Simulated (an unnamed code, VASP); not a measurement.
# Ca3Sn2N: VASP beside the unnamed code

Contents of INCAR:

```
PREC     = Accurate       # precision mode
ENCUT    = 1330           # plane-wave cutoff, eV
EDIFF    = 1E-7           # SCF threshold, eV
ISMEAR   = 0              # smearing method
SIGMA    = 0.1            # smearing width, eV
LREAL    = F              # projectors in reciprocal space
LASPH    = T              # aspherical terms in the spheres
NELM     = 120            # most SCF steps
ALGO     = Normal         # electronic algorithm
ISIF     = 3              # what is computed and relaxed
LWAVE    = F              # write WAVECAR
LCHARG   = F              # write CHGCAR
GGA      = PE             # functional
IBRION   = 2              # ionic algorithm
NSW      = 90             # ionic steps
EDIFFG   = -0.04          # ionic threshold
GGA_COMPAT= F            
NELMIN   = 4
```

File KPOINTS:

```
Automatic mesh
0
Gamma
  3 3 6
```

File POSCAR:

```
Ca3Sn2N
1.0
    6.5535083300      0.0000000000      0.0000000000
   -3.2767541700      5.6755047000      0.0000000000
    0.0000000000      0.0000000000      3.5975593200
Ca Sn N
3 2 1
Direct
    0.5000000000      0.0000000000      0.5000000000
    0.5000000000      0.5000000000      0.5000000000
    0.0000000000      0.5000000000      0.5000000000
    0.3333333300      0.6666666700      0.0000000000
    0.6666666700      0.3333333300      0.0000000000
    0.0000000000      0.0000000000      0.0000000000
```

Input for the unnamed code:

```yaml
crystal:
  lattice:
    - [6.55350833, 0.0, 0.0]
    - [-3.27675417, 5.6755047, 0.0]
    - [0.0, 0.0, 3.59755932]
  atoms:
    - { symbol: Ca, position: [0.5, 0.0, 0.5] }
    - { symbol: Ca, position: [0.5, 0.5, 0.5] }
    - { symbol: Ca, position: [0.0, 0.5, 0.5] }
    - { symbol: Sn, position: [0.33333333, 0.66666667, 0.0] }
    - { symbol: Sn, position: [0.66666667, 0.33333333, 0.0] }
    - { symbol: "N", position: [0.0, 0.0, 0.0] }
basis:
  ecutwfc: 420
kpoints:
  mp_grid: { grid: [3, 3, 6] }
hamiltonian:
  xc: pbe
scf:
  occupations: { method: gaussian, width: 0.1 }
  lower_state_search: "off"
output:
  forces: true
  stress: true
  eigenvalues: true
relax:
  adjacent_minimum: "off"
  f_tol: 0.04
  max_steps: 70
  cell: { stress_tol: 0.4 }
```

Change from the starting cell: species swapped into the DyB2Ru3 type (P6/mmm, No. 191).

Alike in both runs: task relaxation of cell and atoms; functional PBE; k mesh 3 × 3 × 6; occupations gaussian, width 0.1 eV; no spin polarisation.

|  | VASP | unnamed code |
| --- | --- | --- |
| version | VASP 6.6.1 | unnamed code |
| potentials or method | VASP PAW PBE potentials, release 64 (Ca_sv, Sn_d, N_h) | scalar-relativistic, plane waves, PAW |
| plane-wave cutoff (eV) | 1330 | 420 |
| valence electrons in the cell | 63 | 63 |

The unnamed code gave:

| Property | Result |
| --- | --- |
| gap on the k mesh at the Fermi level, each at its own relaxed structure (eV) | none |
| relaxed volume (Å³/atom) | 33.10 |
| relaxed length of the cell vector where the two differ most in proportion (Å) | 6.847 |

Q: What did VASP give for the same quantities?

A: gap on the k mesh at the Fermi level, each at its own relaxed structure (eV): none; relaxed volume (Å³/atom): 33.61; relaxed length of the cell vector where the two differ most in proportion (Å): 6.908.

A gap of «none» marks a metal or a gap that the smearing closes.

The k mesh is coarse, so the values compare programs but aren't converged. Noted on VASP's run: the volume moved by over 15 %.

Cost of the runs:

|  | VASP | unnamed code |
| --- | --- | --- |
| wall time | not given | 60 s |
| run on | 1 core | 1 thread |
| processor | AMD EPYC 7R43 (Zen 3) | Arm Neoverse V1 |
| launch command | `mpirun -np 1 vasp_std > vasp.out` | `dft run input.yaml --threads 1 --pin off --max-ram 2560MiB --backend cpu --events-out ev --progress --plain --runs-dir out` |

Each run was timed once on a shared host, so it is rough. The unnamed code's time covers its whole relaxation, of 12 steps. The unnamed code was a development build.
